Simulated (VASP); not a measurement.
The system is PbS2.

```
Pb S
1.0
     1.90988    1.10267    5.89738
    -1.90988    1.10267    5.89738
     0.00000   -2.20534    5.89738
Pb S
1 2
Direct
  0.00000 0.00000 0.00000
  0.24725 0.24725 0.24725
  0.75275 0.75275 0.75275
```

Base run:

| Quantity | Value |
| --- | --- |
| Program | VASP 6.6.1 |
| Functional | PBE |
| Potentials or basis | VASP PAW PBE potentials, release 64 (Pb_d, S) |
| Cutoff | 500 eV |
| k mesh | 6 × 6 × 6 |
| Occupations | fermi-dirac, width 0.02 eV |
| Spin | no spin polarisation |

Its results: band gap on the k mesh 0.10 eV, indirect (least direct gap 0.28 eV); pressure 2.7 GPa; largest force 0.182 eV/Å.

Question: The run is repeated on the same cell with these changes: functional from PBE to r2SCAN; cutoff from 500 eV to 550 eV. What comes out?

Answer: Band gap on the k mesh 0.22 eV, indirect (least direct gap 0.37 eV); pressure 1.0 GPa; largest force 0.024 eV/Å.

r2SCAN gives the wider gap, since meta-GGAs in the generalised Kohn-Sham scheme recover part of the derivative discontinuity.

Caveats: spin-orbit coupling is left out, which moves the levels of the heavy elements; the PAW data sets were made with another functional, which shifts forces and pressure a little (some runs).

A k mesh can miss the band edges.

Wall-clock times with 3 atoms in the input: PBE single point, 2 min; r2SCAN single point, 6 min. They ran on one MPI rank of Intel Xeon 6975P-C. Launch command: `mpirun -np 1 vasp_std > vasp.out`. Each time covers all that its run computed. The hosts were shared, so the times are rough.
